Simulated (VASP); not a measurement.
**Mg2ZnO3: relaxation of cell and atoms with PBE**

The system is Mg2ZnO3.

```
Mg Zn O
1.0
    -1.64718    2.32946    4.94153
     1.64718   -2.32946    4.94153
     1.64718    2.32946   -4.94153
Mg Zn O
2 1 3
Direct
  0.16667 0.16667 0.00000
  0.83333 0.83333 0.00000
  0.50000 0.50000 0.00000
  0.00000 0.50000 0.50000
  0.66667 0.16667 0.50000
  0.33333 0.83333 0.50000
```

```
Program                : VASP 6.6.1
Task                   : relaxation of cell and atoms
Functional             : PBE
Potentials or basis    : VASP PAW PBE potentials, release 64 (Mg, Zn, O)
Cutoff                 : 600 eV
k mesh                 : 6 × 6 × 6
Occupations            : gaussian, width 0.1 eV
Spin                   : no spin polarisation
Dipole correction      : no
Further INCAR settings : ALGO = Normal; EDIFF = 1e-06; IBRION = 2; EDIFFG = -0.04; NSW = 90; ISIF = 3
```

The relaxed volume is 9.75 Å³/atom. The relaxed cell is a = 5.231 Å, b = 5.231 Å, c = 5.231 Å, α = 146.38°, β = 131.80°, γ = 60.04° and the space group after relaxing (to 0.1 Å) is Immm (No. 71). The energy gained by relaxing is 263.9 meV/atom and the ionic steps are 7. The pressure after relaxing is 0.4 GPa, the largest force after relaxing is 0.009 eV/Å and the band gap on the k mesh is 2.71 eV (least direct gap 3.32 eV).

Forces on the atoms (eV/Å):
```
Mg   0.000  0.000  0.009
Mg   0.000  0.000 -0.009
Zn   0.000  0.000  0.000
O    0.000  0.000  0.000
O    0.000  0.000  0.004
O    0.000  0.000 -0.004
```

Stress tensor (GPa, compression positive):
```
0.35 0.00 0.00
0.00 0.28 0.00
0.00 0.00 0.43
```

The path:
```
step  energy change (eV)  largest force (eV/Å)  pressure (GPa)  volume (Å³)
   1              0.0000                0.2565          -23.26        75.84
   2             -1.5544                0.4845            3.71        57.43
   3             -1.5681                0.4582            0.19        58.65
   4             -1.5674                0.4504           -0.63        58.97
   5             -1.5809                0.1678           -0.71        58.92
   6             -1.5830                0.0310           -0.64        58.89
   7             -1.5836                0.0089            0.36        58.52
```

Final structure:
```yaml
crystal:
  lattice:
    - [-1.51253, 2.13583, 4.52899]
    - [1.51253, -2.13583, 4.52899]
    - [1.51253, 2.13583, -4.52899]
  atoms:
    - { symbol: Mg, position: [0.16558, 0.16558, 0.00000] }
    - { symbol: Mg, position: [0.83442, 0.83442, 0.00000] }
    - { symbol: Zn, position: [0.50000, 0.50000, 0.00000] }
    - { symbol: O, position: [0.00000, 0.50000, 0.50000] }
    - { symbol: O, position: [0.67156, 0.17156, 0.50000] }
    - { symbol: O, position: [0.32844, 0.82844, 0.50000] }
```

Levels at points of the mesh, in eV from the valence-band top:
```tsv
k point	band 15	band 16	band 17	band 18	band 19	band 20
(0.00, 0.00, 0.00)	-0.64	-0.63	-0.62	2.71	8.91	9.18
(0.50, 0.00, 0.00)	-1.08	-0.39	0.00	6.20	6.63	7.02
(0.00, 0.50, 0.00)	-1.86	-1.60	-0.68	5.88	8.48	9.36
(0.50, 0.50, 0.00)	-1.57	-0.45	-0.14	6.58	8.14	8.95
(0.50, 0.50, 0.50)	-1.01	-0.97	-0.04	4.94	6.54	8.22
```

Wall time 18 min on 1 thread of Oxide Virtual Turin-like Processor, with other jobs on the host, peak memory 0.38 GiB.

Caveat: the volume moved by over 15 % at a fixed basis, so the end points are rough. A k mesh can miss the band edges.
